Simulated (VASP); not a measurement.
**TaSi5B2: relaxation of cell and atoms with PBE**

The system is TaSi5B2.

```
Ta Si B
1.0
     3.24787    0.00000    0.00000
    -1.62394    2.81274    0.00000
     0.00000    0.00000   11.84809
Ta Si B
1 5 2
Direct
  0.00000 0.00000 0.50000
  0.33333 0.66667 0.13633
  0.66667 0.33333 0.86367
  0.00000 0.00000 0.28665
  0.00000 0.00000 0.71335
  0.00000 0.00000 0.00000
  0.33333 0.66667 0.62624
  0.66667 0.33333 0.37376
```

The cell was generated, and may not be a known phase.

```
Program                : VASP 6.6.1
Task                   : relaxation of cell and atoms
Functional             : PBE
Potentials or basis    : VASP PAW PBE potentials, release 64 (Ta_pv, Si, B)
Cutoff                 : 600 eV
k mesh                 : 12 × 12 × 4
Occupations            : gaussian, width 0.1 eV
Spin                   : no spin polarisation
Dipole correction      : no
Further INCAR settings : ALGO = Normal; EDIFF = 1e-06; IBRION = 2; EDIFFG = -0.01; NSW = 100; ISIF = 3
```

```
Relaxed volume                        : 13.50 Å³/atom
Relaxed cell                          : a = 3.219 Å, b = 3.219 Å, c = 12.031 Å, α = 90.00°, β = 90.00°, γ = 120.00°
Space group after relaxing (to 0.1 Å) : P-3m1 (No. 164)
Energy gained by relaxing             : 2.9 meV/atom
Ionic steps                           : 10
Pressure after relaxing               : 0.0 GPa
Largest force after relaxing          : 0.007 eV/Å
Band gap on the k mesh                : zero (an odd number of electrons rules out a gap without spin polarisation)
```

Forces on the atoms (eV/Å):
```
Ta   0.000  0.000  0.000
Si   0.000  0.000  0.007
Si   0.000  0.000 -0.007
Si   0.000  0.000  0.004
Si   0.000  0.000 -0.004
Si   0.000  0.000  0.000
B    0.000  0.000  0.002
B    0.000  0.000 -0.002
```

The path:
| step | energy change (eV) | largest force (eV/Å) | pressure (GPa) | volume (Å³) |
| --- | --- | --- | --- | --- |
| 1 | 0.0000 | 0.1628 | 0.11 | 108.24 |
| 2 | -0.0179 | 0.2147 | -0.83 | 108.38 |
| 3 | -0.0183 | 0.1696 | -0.71 | 108.36 |
| 4 | -0.0213 | 0.0885 | 0.49 | 107.47 |
| 5 | -0.0214 | 0.1010 | 0.32 | 107.60 |
| 6 | -0.0227 | 0.0478 | 0.17 | 107.76 |
| 7 | -0.0231 | 0.0382 | -0.07 | 108.03 |
| 8 | -0.0232 | 0.0356 | -0.01 | 107.95 |
| 9 | -0.0234 | 0.0130 | -0.01 | 107.96 |
| 10 | -0.0234 | 0.0073 | -0.02 | 107.96 |

Final structure:
```yaml
crystal:
  lattice:
    - [3.21903, 0.00000, 0.00000]
    - [-1.60952, 2.78776, 0.00000]
    - [0.00000, 0.00000, 12.03078]
  atoms:
    - { symbol: Ta, position: [0.00000, 0.00000, 0.50000] }
    - { symbol: Si, position: [0.33333, 0.66667, 0.13683] }
    - { symbol: Si, position: [0.66667, 0.33333, 0.86317] }
    - { symbol: Si, position: [0.00000, 0.00000, 0.28769] }
    - { symbol: Si, position: [0.00000, 0.00000, 0.71231] }
    - { symbol: Si, position: [0.00000, 0.00000, 0.00000] }
    - { symbol: B, position: [0.33333, 0.66667, 0.62526] }
    - { symbol: B, position: [0.66667, 0.33333, 0.37474] }
```

Levels at points of the mesh, in eV from the Fermi level:
| k point | band 15 | band 16 | band 17 | band 18 | band 19 | band 20 | band 21 | band 22 | band 23 |
| --- | --- | --- | --- | --- | --- | --- | --- | --- | --- |
| (0.00, 0.00, 0.00) | 0.95 | 0.95 | 1.13 | 1.13 | 2.37 | 2.37 | 3.13 | 3.13 | 4.43 |
| (0.50, 0.00, 0.00) | -2.63 | -1.59 | -1.50 | -1.00 | -0.34 | 0.19 | 0.96 | 1.16 | 2.13 |
| (0.00, 0.00, 0.50) | 0.94 | 1.14 | 1.14 | 1.24 | 2.39 | 2.39 | 3.05 | 3.05 | 4.09 |
| (0.50, 0.00, 0.50) | -2.64 | -1.94 | -1.35 | -1.23 | -0.69 | 0.09 | 1.29 | 1.62 | 1.99 |

It took 19 min on 1 thread of Intel(R) Xeon(R) Platinum 8375C CPU @ 2.90GHz (Ice Lake), on a shared host, peak memory 0.41 GiB.

Caveat: spin-orbit coupling is left out, which moves the levels of the heavy elements; an odd number of electrons without spin polarisation forces a metal; a magnetic or distorted state may lie lower.
